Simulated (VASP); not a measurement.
The system is NaScTe2.

```
Na Te Sc
1.0
     4.24787   -0.04975    0.02054
    -0.09950    8.59359   -0.03148
     0.02832   -0.02170    5.80735
Na Te Sc
2 4 2
Direct
  0.99671 0.99217 0.05406
  0.03014 0.54769 0.00948
  0.02347 0.02310 0.45934
  0.44685 0.27139 0.94610
  0.04171 0.52834 0.49550
  0.48773 0.75252 0.01940
  0.47859 0.25254 0.48688
  0.50823 0.73355 0.50130
```

* Program: VASP 6.6.1
* Task: relaxation of cell and atoms
* Functional: PBEsol
* Potentials or basis: VASP PAW PBE potentials, release 64 (Na_pv, Te, Sc_sv)
* Cutoff: 600 eV
* k mesh: 4 × 2 × 4
* Occupations: fermi-dirac, width 0.05 eV
* Spin: no spin polarisation

At the start: pressure 4.6 GPa; volume 26.49 Å³/atom.

Task: Where does the relaxation end?

Result: Over 30 steps the energy falls by 229.1 meV/atom and the volume is 26.42 Å³/atom (-0.3 %); space group P1 (No. 1, to 0.1 Å) before, P4/mmm (No. 123, to 0.1 Å).

The path:
| step | energy change (eV) | largest force (eV/Å) | pressure (GPa) | volume (Å³) |
| --- | --- | --- | --- | --- |
| 1 | 0.0000 | 3.8676 | 4.55 | 211.96 |
| 2 | -1.1364 | 0.6378 | -3.02 | 235.62 |
| 3 | -1.1542 | 0.8186 | -2.32 | 232.08 |
| 4 | -1.4265 | 0.7041 | -0.80 | 221.33 |
| 5 | -1.5110 | 0.8929 | 1.14 | 211.68 |
| 6 | -1.6478 | 0.6372 | 0.62 | 211.57 |
| 7 | -1.6951 | 0.7794 | 0.40 | 211.42 |
| 8 | -1.7765 | 0.3448 | -0.53 | 214.19 |
| 9 | -1.7844 | 0.2295 | -0.86 | 215.38 |
| 10 | -1.8141 | 0.1558 | 0.36 | 209.96 |
| 11 | -1.8144 | 0.1550 | 0.24 | 210.44 |
| 12 | -1.8215 | 0.1216 | 0.04 | 211.38 |
| 13 | -1.8229 | 0.1083 | -0.08 | 212.03 |
| 14 | -1.8268 | 0.0795 | -0.05 | 211.77 |
| 15 | -1.8281 | 0.0642 | -0.02 | 211.55 |
| 16 | -1.8281 | 0.0634 | -0.04 | 211.52 |
| 17 | -1.8294 | 0.0463 | 0.07 | 211.07 |
| 18 | -1.8299 | 0.0356 | 0.17 | 210.67 |
| 19 | -1.8307 | 0.0363 | 0.07 | 211.07 |
| 20 | -1.8312 | 0.0377 | -0.07 | 211.68 |
| 21 | -1.8315 | 0.0338 | -0.05 | 211.59 |
| 22 | -1.8322 | 0.0335 | 0.02 | 211.33 |
| 23 | -1.8322 | 0.0341 | 0.03 | 211.23 |
| 24 | -1.8325 | 0.0241 | -0.01 | 211.40 |
| 25 | -1.8326 | 0.0179 | -0.04 | 211.53 |
| 26 | -1.8326 | 0.0169 | -0.05 | 211.57 |
| 27 | -1.8327 | 0.0138 | 0.04 | 211.20 |
| 28 | -1.8327 | 0.0142 | 0.03 | 211.24 |
| 29 | -1.8328 | 0.0102 | 0.00 | 211.33 |
| 30 | -1.8328 | 0.0096 | 0.00 | 211.35 |

Final structure:
```xyz
8
Lattice="4.2437 -0.0013 0.0006 0.0001 8.4881 -0.0003 0.0006 0.0007 5.8674" Properties=species:S:1:pos:R:3 pbc="T T T"
Na    0.0059    0.1090    5.8519
Na    0.0065    4.3548    5.8508
Te    0.0087    0.1064    2.9179
Te    2.1286    2.2305    5.8488
Te    0.0092    4.3497    2.9164
Te    2.1272    6.4743    5.8419
Sc    2.1328    2.2293    2.9116
Sc    2.1295    6.4717    2.9018
```

Caveat: the k points lie up to 0.37 Å⁻¹ apart in the final cell; the PAW data sets were made with another functional, which shifts forces and pressure a little.

Run time: the PBEsol cell relaxation behind this (8 atoms in its input) took 54 min of wall time on one MPI rank of Intel Xeon Platinum 8259CL (Skylake/Cascade Lake). Command: `mpirun -np 1 vasp_std > vasp.out`. The host was shared with other jobs.
